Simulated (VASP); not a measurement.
A run of VASP 6.6.1 is set up as follows.

Contents of INCAR:

```
PREC     = Accurate       # precision mode
ENCUT    = 500            # plane-wave cutoff, eV
EDIFF    = 1E-6           # SCF threshold, eV
ISMEAR   = 0              # smearing method
SIGMA    = 0.15           # smearing width, eV
LREAL    = F              # projectors in reciprocal space
LASPH    = T              # aspherical terms in the spheres
NELM     = 120            # most SCF steps
ALGO     = Normal         # electronic algorithm
ISIF     = 2              # what is computed and relaxed
LWAVE    = F              # write WAVECAR
LCHARG   = F              # write CHGCAR
GGA      = PE             # functional
NBANDS   = 31             # bands
GGA_COMPAT= F
```

Contents of KPOINTS:

```
Automatic mesh
0
Gamma
  2 3 2
```

Contents of POSCAR:

```
SnTeS4
1.0
    6.5139905751      0.0000000000      0.0117032543
    0.0000000000      3.7915002844      0.0000000000
    0.0124706808      0.0000000000      6.5531000253
Sn Te S
1 1 4
Direct
    0.0000000000      0.0000000000      0.0000000000
    0.0000000000      0.5000000000      0.5000000000
    0.7678862239      0.0000000000      0.6788649893
    0.2321137761      0.0000000000      0.3211350107
    0.2276422895      0.5000000000      0.8432565844
    0.7723577105      0.5000000000      0.1567434156
```

Potentials or basis: VASP PAW PBE potentials, release 64 (Sn_d, Te, S).

Run with:

```bash
$ cat potpaw_PBE.64/Sn_d/POTCAR potpaw_PBE.64/Te/POTCAR potpaw_PBE.64/S/POTCAR > POTCAR
$ mpirun -np 1 vasp_std > vasp.out
```

Question: What does it give for the pressure?

Answer: 0.0 GPa.

Question: What does it give for the band gap on the k mesh?

Answer: 0.89 eV (least direct gap 1.17 eV).

Stress tensor (GPa, compression positive):
```
 0.22  0.00  0.00
 0.00 -0.07  0.00
 0.00  0.00 -0.15
```

Caveat: the k points lie up to 0.55 Å⁻¹ apart; spin-orbit coupling is left out, which moves the levels of the heavy elements; this functional lacks dispersion, which binds layers or chains, so the pressure and a relaxed spacing across them are unreliable. A k mesh can miss the band edges.

Timing: the PBE single point behind this (6 atoms in its input) took 34 s (wall time) on one MPI rank of Intel Xeon (Emerald Rapids). The host was shared, so the time is rough.
